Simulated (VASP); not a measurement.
# MnS (Fm-3m) in VASP: a series of runs, part 2 of 3

VASP 6.6.1. Earlier steps stand in the parts before.

## 3. Single point, BLYP+U, collinear spin, ferromagnetic start

This run uses another cell than the first one, of 16.96 Å³/atom.

Input file INCAR:

```
SYSTEM = MnS
  AGGAC = 1.0
  AGGAX = 1.0
  ALDAC = 0.0
  ALDAX = 1.0
  ALGO = Normal
  EDIFF = 1E-6
  ENCUT = 500
  GGA = B5
  GGA_COMPAT = .FALSE.
  ISIF = 2
  ISMEAR = -1
  ISPIN = 2
  LASPH = .TRUE.
  LCHARG = .FALSE.
  LDAU = .TRUE.
  LDAUJ = 0.9 0
  LDAUL = 2 -1
  LDAUPRINT = 1
  LDAUTYPE = 1
  LDAUU = 2.9 0
  LMAXMIX = 4
  LORBIT = 11
  LREAL = .FALSE.
  LWAVE = .FALSE.
  MAGMOM = 5.2 0
  NBANDS = 20
  NELM = 200
  PREC = Accurate
  SIGMA = 0.05
```

Input file KPOINTS:

```
k-points
0
G
  8 8 8
  0 0 0
```

Input file POSCAR:

```
MnS
1.0
    0.0000000000      2.5692997390      2.5692997390
    2.5692997390      0.0000000000      2.5692997390
    2.5692997390      2.5692997390      0.0000000000
Mn S
1 1
Direct
    0.0000000000      0.0000000000      0.0000000000
    0.5000000000      0.5000000000      0.5000000000
```

Potentials or basis: VASP PAW PBE potentials, release 64 (Mn_pv, S).

Started as:

```sh
cat potpaw_PBE.64/Mn_pv/POTCAR potpaw_PBE.64/S/POTCAR > POTCAR
mpirun -np 1 vasp_std > vasp.out
```

OUTCAR:

```text
SYSTEM = MnS
   EDIFF = 1E-6
   ENCUT = 500
   GGA = B5
   ISIF = 2
   ISMEAR = -1
   ISPIN = 2
   LASPH = .TRUE.
   LORBIT = 11
   LREAL = .FALSE.
   NELM = 200
   PREC = Accurate

 ion  position               nearest neighbor table
   1  0.000  0.000  0.000-   2 2.57   2 2.57   2 2.57   2 2.57   2 2.57   2 2.57
   2  0.500  0.500  0.500-   1 2.57   1 2.57   1 2.57   1 2.57   1 2.57   1 2.57

  LATTYP: Found a face centered cubic cell.
 ALAT       =     5.1385994780

  Lattice vectors:

 A1 = (   0.0000000000,   2.5692997390,   2.5692997390)
 A2 = (   2.5692997390,   0.0000000000,   2.5692997390)
 A3 = (   2.5692997390,   2.5692997390,   0.0000000000)

Analysis of symmetry for initial positions (statically):
=====================================================================
 Subroutine PRICEL returns:
 Original cell was already a primitive cell.

 Routine SETGRP: Setting up the symmetry group for a
 face centered cubic supercell.

 Subroutine GETGRP returns: Found 48 space group operations
 (whereof 48 operations were pure point group operations)
 out of a pool of 48 trial point group operations.

The static configuration has the point symmetry O_h .

Analysis of symmetry for dynamics (positions and initial velocities):
=====================================================================
 Subroutine PRICEL returns:
 Original cell was already a primitive cell.

 Routine SETGRP: Setting up the symmetry group for a
 face centered cubic supercell.

 Subroutine GETGRP returns: Found 48 space group operations
 (whereof 48 operations were pure point group operations)
 out of a pool of 48 trial point group operations.

The dynamic configuration has the point symmetry O_h .
[... 185 lines left out ...]
  o =  0.9417  v =  0.0000 -0.0000  0.9999  0.0000 -0.0154  0.0000  0.0000  0.0000  0.0000  0.0000      0.0000  0.0000  0.0000  0.0000  0.0000  0.0000  0.0000  0.0000  0.0000  0.0000
  o =  0.9417  v =  0.0000  0.0000  0.0154  0.0000  0.9999  0.0000  0.0000  0.0000  0.0000  0.0000      0.0000  0.0000  0.0000  0.0000  0.0000  0.0000  0.0000  0.0000  0.0000  0.0000

 number of electron      19.0000000 magnetization       4.9033976

 Free energy of the ion-electron system (eV)
  ---------------------------------------------------
  ext. energy  EPLUGINS =         0.00000000
  ---------------------------------------------------
  free energy    TOTEN  =       -11.80847787 eV

  energy without entropy =      -11.80304678  energy(sigma->0) =      -11.80576232

 E-fermi :   7.5768     XC(G=0): -10.2245

 val. band max:        7.5526328164   @ k =   0.5000   0.3750   0.0000
 cond. band min:       7.5787261143   @ k =  -0.3750   0.1250   0.0000
 fundamental gap:      0.0260932979
 Fermi energy:         7.5767833282

 spin component 1

 k-point     1 :       0.0000    0.0000    0.0000
  band No.  band energies     occupation
      1     -43.1042      1.00000
      2     -43.1042      1.00000
      3     -43.1042      1.00000
      4      -7.1692      1.00000
      5       3.2828      1.00000
      6       3.2828      1.00000
[... 1097 lines left out ...]
     19      23.2621      0.00000
     20      24.1323      0.00000

 [... further k-points ...]

------------------------ aborting loop because EDIFF is reached ----------------------------------------

  FORCE on cell =-STRESS in cart. coord.  units (eV):
  Direction    XX          YY          ZZ          XY          YZ          ZX
  --------------------------------------------------------------------------------------
  -------------------------------------------------------------------------------------
  Total        2.1858213      2.1858213      2.1858213      0.0000000     -0.0000000     -0.0000000
  in kB      103.2406966    103.2406966    103.2406966      0.0000000     -0.0000000     -0.0000000
  external PRESSURE =     103.2406966 kB  Pullay stress =       0.0000000 kB

 VOLUME and BASIS-vectors are now :
 -----------------------------------------------------------------------------
  energy-cutoff  :      500.00
  volume of cell :       33.92
      direct lattice vectors                 reciprocal lattice vectors
     0.000000000  2.569299739  2.569299739    -0.194605554  0.194605554  0.194605554
     2.569299739  0.000000000  2.569299739     0.194605554 -0.194605554  0.194605554
     2.569299739  2.569299739  0.000000000     0.194605554  0.194605554 -0.194605554

 POSITION                                       TOTAL-FORCE (eV/Angst)
 -----------------------------------------------------------------------------------
      0.00000      0.00000      0.00000         0.000000     -0.000000     -0.000000
      2.56930      2.56930      2.56930        -0.000000      0.000000      0.000000
 -----------------------------------------------------------------------------------
    total drift:                               -0.000000      0.000000      0.000000

  FREE ENERGIE OF THE ION-ELECTRON SYSTEM (eV)
  ---------------------------------------------------
  free  energy   TOTEN  =       -11.8084778718 eV

  energy  without entropy=      -11.8030467778  energy(sigma->0) =      -11.80576232

 total charge

# of ion       s       p       d       tot
------------------------------------------
    1        0.227   6.183   4.955  11.365
    2        1.335   2.487   0.000   3.822
--------------------------------------------------
tot          1.561   8.670   4.955  15.187

 magnetization (x)

# of ion       s       p       d       tot
------------------------------------------
    1        0.043   0.034   4.352   4.429
    2        0.029   0.120   0.000   0.148
--------------------------------------------------
tot          0.072   0.154   4.352   4.577
```

OSZICAR:

```text
N       E                     dE             d eps       ncg     rms          rms(c)
DAV:   1     0.160698090448E+03    0.16070E+03   -0.10154E+04  2336   0.979E+02
DAV:   2    -0.390061582664E+01   -0.16460E+03   -0.15391E+03  2444   0.288E+02
DAV:   3    -0.123057344358E+02   -0.84051E+01   -0.83164E+01  2664   0.705E+01
DAV:   4    -0.124048172639E+02   -0.99083E-01   -0.99020E-01  2624   0.781E+00
DAV:   5    -0.124062318940E+02   -0.14146E-02   -0.14146E-02  2624   0.977E-01    0.121E+01
DAV:   6    -0.115459646274E+02    0.86027E+00   -0.35138E+00  2712   0.230E+01    0.106E+01
DAV:   7    -0.117557477437E+02   -0.20978E+00   -0.55969E-01  2500   0.598E+00    0.659E+00
DAV:   8    -0.118016963936E+02   -0.45949E-01   -0.69225E-02  2544   0.262E+00    0.337E+00
DAV:   9    -0.118061488862E+02   -0.44525E-02   -0.78616E-03  2456   0.104E+00    0.487E-01
DAV:  10    -0.118078748133E+02   -0.17259E-02   -0.13870E-03  2552   0.361E-01    0.278E-01
DAV:  11    -0.118084058714E+02   -0.53106E-03   -0.12955E-04  2496   0.126E-01    0.761E-02
DAV:  12    -0.118084537003E+02   -0.47829E-04   -0.20634E-05  2504   0.317E-02    0.568E-02
DAV:  13    -0.118084744898E+02   -0.20790E-04   -0.11151E-05  2404   0.292E-02    0.303E-02
DAV:  14    -0.118084779489E+02   -0.34591E-05   -0.52098E-06  2444   0.203E-02    0.759E-03
DAV:  15    -0.118084778718E+02    0.77086E-07   -0.20013E-07  1412   0.382E-03
   1 F= -.11808478E+02 E0= -.11805762E+02  d E =-.543109E-02  mag=     4.9033
```

It took 54 s on 1 thread of Intel Xeon 8481C, shared host; peak memory 0.18 GiB.

Results:

```
Free energy                                           : -11.8085 eV
Pressure                                              : 10.3 GPa
Net moment                                            : 4.90 μB per cell
Site moments                                          : Mn +4.43; S +0.15 μB
Valence electrons inside the program's atomic spheres : Mn 11.37; S 3.82
```

Levels at points of the mesh, in eV from the Fermi level:
Spin up:
| k point | band 8 | band 9 | band 10 | band 11 | band 12 | band 13 | band 14 | band 15 | band 16 | band 17 |
| --- | --- | --- | --- | --- | --- | --- | --- | --- | --- | --- |
| (0.00, 0.00, 0.00) | -4.20 | -4.20 | -1.88 | -1.88 | -1.88 | 2.23 | 8.70 | 8.70 | 8.70 | 11.25 |
| (0.50, 0.00, 0.00) | -3.81 | -3.81 | -3.29 | 0.10 | 0.10 | 3.18 | 5.60 | 5.60 | 8.96 | 12.72 |
| (0.50, 0.50, 0.00) | -3.68 | -3.68 | -3.51 | -3.51 | -3.09 | 1.04 | 5.56 | 10.78 | 12.50 | 12.50 |
Spin down:
```csv
k point,band 5,band 6,band 7,band 8,band 9,band 10
"(0.00, 0.00, 0.00)",-1.64,-1.64,-1.64,0.70,0.70,0.76
"(0.50, 0.00, 0.00)",-6.54,-3.34,-3.34,1.89,1.89,2.06
"(0.50, 0.50, 0.00)",-5.67,-3.23,-3.23,-0.49,1.19,1.89
```

Eigenvalues of the final occupation matrices:
```csv
site,spin,trace,eigenvalues
site 1 d,1,4.67,0.93 0.93 0.93 0.94 0.94
site 1 d,2,0.31,0.03 0.03 0.03 0.11 0.11
```

Caveat: the cell stands under pressure; the PAW data sets were made with another functional, which shifts forces and pressure a little; a cell with one magnetic atom can't hold antiferromagnetic order, which such compounds often take. The state reached can hang on the start; a lower one may exist.

[end of part 2 of 3]
